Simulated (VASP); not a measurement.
# ZrSi2 in VASP: a series of runs, part 2 of 2

VASP 6.6.1.

### Step 5. Single point, PBE

This run uses another cell than the first one, of 16.52 Å³/atom.

Contents of INCAR:

```
SYSTEM = ZrSi2
PREC     = Accurate       ! precision mode
ENCUT    = 520            ! plane-wave cutoff, eV
EDIFF    = 1E-6           ! SCF threshold, eV
ISMEAR   = 0              ! smearing method
SIGMA    = 0.05           ! smearing width, eV
LREAL    = .False.        ! projectors in reciprocal space
LASPH    = .True.         ! aspherical terms in the spheres
NELM     = 60             ! most SCF steps
ALGO     = Normal         ! electronic algorithm
ISIF     = 2              ! what is computed and relaxed
LWAVE    = .False.        ! write WAVECAR
LCHARG   = .True.         ! write CHGCAR
GGA      = PE             ! functional
LELF     = .True.         ! ELF
LVHAR    = .True.       
NBANDS   = 17             ! bands
```

Contents of KPOINTS:

```
Automatic mesh
0
Gamma
  14 14 14
  0 0 0
```

Contents of POSCAR:

```
ZrSi2
1.0
   -1.6192010073      1.6192010073      4.5852081499
    1.6192010073     -1.6192010073      4.5852081499
    1.6685167741      1.6685167741     -4.5852081499
Zr Si
1 2
Direct
    0.0000000000      0.0000000000      0.0000000000
    0.3100427431      0.3100427431      0.0000000000
    0.6899572569      0.6899572569      0.0000000000
```

Potentials or basis: VASP PAW PBE potentials, release 64 (Zr_sv, Si).

Launch:

```console
cat potpaw_PBE.64/Zr_sv/POTCAR potpaw_PBE.64/Si/POTCAR > POTCAR
mpirun -np 1 vasp_std > vasp.out
```

OUTCAR:

```text
SYSTEM = ZrSi2
   PREC = Accurate
   ENCUT = 520
   EDIFF = 1E-6
   ISMEAR = 0
   LREAL = .False.
   LASPH = .True.
   NELM = 60
   ISIF = 2
   GGA = PE

 ion  position               nearest neighbor table
   1  0.000  0.000  0.000-   2 2.84   3 2.84   3 2.88   3 2.88   2 2.88   2 2.88   3 2.93   3 2.93
                             2 2.93   2 2.93
   2  0.310  0.310  0.000-   3 2.54   3 2.54   3 2.60   3 2.60   1 2.84   1 2.88   1 2.88   1 2.93
                             1 2.93
   3  0.690  0.690  0.000-   2 2.54   2 2.54   2 2.60   2 2.60   1 2.84   1 2.88   1 2.88   1 2.93
                             1 2.93

  LATTYP: Found a face centered orthorhombic cell.
[... 680 lines left out ...]
  --------------------------------------------------------------------------------------
  -------------------------------------------------------------------------------------
  Total        0.0056841      0.0056841      0.0737188     -0.1135642      0.0000000      0.0000000
  in kB        0.1837907      0.1837907      2.3836287     -3.6719900      0.0000000      0.0000000
  external PRESSURE =       0.9170700 kB  Pullay stress =       0.0000000 kB

 VOLUME and BASIS-vectors are now :
 -----------------------------------------------------------------------------
  energy-cutoff  :      520.00
  volume of cell :       49.55
      direct lattice vectors                 reciprocal lattice vectors
    -1.619201007  1.619201007  4.585208150    -0.004563462  0.304230812  0.109046304
     1.619201007 -1.619201007  4.585208150     0.304230812 -0.004563462  0.109046304
     1.668516774  1.668516774 -4.585208150     0.299667350  0.299667350  0.000000000

 POSITION                                       TOTAL-FORCE (eV/Angst)
 -----------------------------------------------------------------------------------
      0.00000      0.00000      0.00000         0.000000      0.000000      0.000000
      0.00000      0.00000      2.84322         0.000000      0.000000      0.006028
      0.00000      0.00000      6.32720        -0.000000     -0.000000     -0.006028
 -----------------------------------------------------------------------------------
    total drift:                                0.000000     -0.000000      0.000000

  FREE ENERGIE OF THE ION-ELECTRON SYSTEM (eV)
  ---------------------------------------------------
  free  energy   TOTEN  =       -20.5401208828 eV

  energy  without entropy=      -20.5374990750  energy(sigma->0) =      -20.53880998
```

OSZICAR:

```text
N       E                     dE             d eps       ncg     rms          rms(c)
DAV:   1     0.105547804641E+03    0.10555E+03   -0.99489E+03 14552   0.111E+03
DAV:   2    -0.164818178408E+02   -0.12203E+03   -0.11909E+03 18379   0.261E+02
DAV:   3    -0.212988240232E+02   -0.48170E+01   -0.47604E+01 24088   0.420E+01
DAV:   4    -0.213872580311E+02   -0.88434E-01   -0.88341E-01 18998   0.534E+00
DAV:   5    -0.213892474931E+02   -0.19895E-02   -0.19892E-02 22529   0.653E-01    0.143E+01
DAV:   6    -0.205836141010E+02    0.80563E+00   -0.36294E+00 18128   0.983E+00    0.610E+00
DAV:   7    -0.205485311243E+02    0.35083E-01   -0.19162E-01 17628   0.240E+00    0.285E+00
DAV:   8    -0.205400644322E+02    0.84667E-02   -0.28951E-02 19789   0.121E+00    0.357E-01
DAV:   9    -0.205400680914E+02   -0.36593E-05   -0.28157E-03 20408   0.372E-01    0.151E-01
DAV:  10    -0.205401349276E+02   -0.66836E-04   -0.39079E-04 18447   0.160E-01    0.486E-02
DAV:  11    -0.205401211890E+02    0.13739E-04   -0.35732E-05 17888   0.407E-02    0.121E-02
DAV:  12    -0.205401208828E+02    0.30629E-06   -0.16856E-06 14770   0.798E-03
   1 F= -.20540121E+02 E0= -.20538810E+02  d E =-.262181E-02
```

stdout:

```text
POSCAR found type information on POSCAR ZrSi
 POSCAR found :  2 types and       3 ions
 scaLAPACK will be used
 LDA part: xc-table for (Slater+PW92), standard interpolation
 POSCAR, INCAR and KPOINTS ok, starting setup
 FFT: planning ... GRIDC
 FFT: planning ... GRID_SOFT
 FFT: planning ... GRID
 WAVECAR not read
 entering main loop
```

It took 10 min on 1 thread of AMD EPYC 9R14 (Zen 4), shared host; peak memory 0.47 GiB.

Results:

- Free energy: -20.5401 eV
- Pressure: 0.1 GPa
- Largest force: 0.006 eV/Å
- Band gap on the k mesh: zero (bands 10 and 11 overlap by 1.54 eV)

Forces in eV/Å, atoms in the order of the input:
```
Zr   0.000  0.000  0.000
Si   0.000  0.000  0.006
Si   0.000  0.000 -0.006
```

Levels at points of the mesh, in eV from the Fermi level:
```
           k point  band 6  band 7  band 8  band 9  band 10  band 11  band 12  band 13  band 14  band 15
(0.00, 0.00, 0.00)   -4.26   -4.24   -1.43   -0.99    -0.91     2.53     3.22     3.65     4.60     5.18
(0.50, 0.00, 0.00)   -8.48   -3.66   -3.07   -0.99     0.29     1.97     2.76     3.93     4.06     4.92
(0.50, 0.50, 0.00)   -5.72   -5.72   -4.88   -3.18    -1.62     0.49     1.38     3.30     3.45     5.40
(0.00, 0.00, 0.50)   -5.63   -5.18   -5.03   -3.29    -1.65     0.79     1.14     3.31     3.68     5.40
(0.50, 0.50, 0.50)   -7.60   -1.30   -1.16   -0.34     0.03     1.42     1.76     2.19     3.73     3.98
```

### Step 6. Single point, r2SCAN

This run uses another cell than the first one, of 16.52 Å³/atom.

Contents of POSCAR:

```
ZrSi2
1.0
   -1.6438588907      1.6438588907      4.5852081499
    1.6438588907     -1.6438588907      4.5852081499
    1.6438588907      1.6438588907     -4.5852081499
Zr Si
1 2
Direct
    0.0000000000      0.0000000000      0.0000000000
    0.3100427431      0.3100427431      0.0000000000
    0.6899572569      0.6899572569      0.0000000000
```

Contents of INCAR.step1:

```
PREC = Accurate ; ENCUT = 520
ISMEAR = 0 ; SIGMA = 0.05
LREAL = False ; LASPH = True
NELM = 100 ; NBANDS = 17
GGA = PE ; ALGO = Normal
EDIFF = 1E-4 ; LWAVE = True
LCHARG = False
```

Contents of INCAR.step2:

```
PREC = Accurate ; ENCUT = 520
EDIFF = 1E-6 ; ISMEAR = 0
SIGMA = 0.05 ; LREAL = False
LASPH = True ; NELM = 100
ALGO = Normal ; ISIF = 2
LWAVE = False ; LCHARG = False
METAGGA = R2SCAN ; LMIXTAU = True
NBANDS = 17 ; ISTART = 1
```

Contents of KPOINTS:

```
Automatic mesh
0
Gamma
  14 14 14
```

Potentials or basis: VASP PAW PBE potentials, release 64 (Zr_sv, Si).

Launch:

```console
cat potpaw_PBE.64/Zr_sv/POTCAR potpaw_PBE.64/Si/POTCAR > POTCAR
cp INCAR.step1 INCAR
mpirun -np 1 vasp_std > vasp.out
cp INCAR.step2 INCAR
mpirun -np 1 vasp_std > vasp.out
```

Run time: 21 min. Hardware: 1 thread of AMD EPYC 9R14 (Zen 4), shared host; peak memory 0.37 GiB.

It converged, with:

| Property | Result |
| --- | --- |
| Free energy | -41.3167 eV |
| Pressure | -1.0 GPa |
| Largest force | 0.084 eV/Å |
| Band gap on the k mesh | zero (bands 10 and 11 overlap by 1.71 eV) |

Forces in eV/Å, atoms in the order of the input:
```
Zr   0.000  0.000  0.000
Si   0.000  0.000 -0.084
Si   0.000  0.000  0.084
```

Stress tensor (GPa, compression positive):
```
-1.28  0.00  0.00
 0.00 -1.28  0.00
 0.00  0.00 -0.37
```

Levels at points of the mesh, in eV from the Fermi level:
```csv
k point,band 7,band 8,band 9,band 10,band 11,band 12,band 13,band 14
"(0.00, 0.00, 0.00)",-4.51,-1.28,-1.28,-1.01,2.77,3.37,4.06,4.94
"(0.50, 0.00, 0.00)",-3.88,-3.37,-1.00,0.40,2.20,2.95,4.25,4.25
"(0.50, 0.50, 0.00)",-5.68,-5.33,-3.41,-1.71,0.55,1.27,3.58,3.92
"(0.50, 0.50, 0.50)",-1.44,-1.19,-0.22,-0.22,1.78,1.78,2.27,4.17
```

Caveat: the PAW data sets were made with another functional, which shifts forces and pressure a little.

### Step 7. The runs side by side

| level | cell | gap on the mesh (eV) | pressure (GPa) | largest force (eV/Å) |
| --- | --- | --- | --- | --- |
| PBE | a = 5.198 Å, angles 142.6, 142.6, 54.0°, 3 atoms, atomic positions A | none | -4.6 | 0.01 |
| PBE | a = 5.239 Å, angles 142.5, 142.5, 54.1°, 3 atoms, atomic positions B | none | -7.5 | - |
| PBE | a = 5.280 Å, angles 142.4, 142.4, 54.3°, 3 atoms, atomic positions C | none | -10.0 | - |
| PBE | a = 5.125, b = 5.125, c = 5.157 Å, angles 142.7, 142.7, 53.1°, 3 atoms, atomic positions D | none | 0.1 | 0.01 |
| r2SCAN | a = 5.141 Å, angles 142.7, 142.7, 53.8°, 3 atoms, atomic positions D | none | -1.0 | 0.08 |

Alike in all rows: task single point; potentials or basis VASP PAW PBE potentials, release 64 (Zr_sv, Si); no spin polarisation; k mesh 14 × 14 × 14; cutoff (eV) 520; smearing gaussian 0.05 eV.

Caveats: the cell stands under tension (at least some runs); the PAW data sets were made with another functional, which shifts forces and pressure a little (at least some runs).

Total energies depend on the potentials used, so only differences within one code and one set of settings carry meaning.
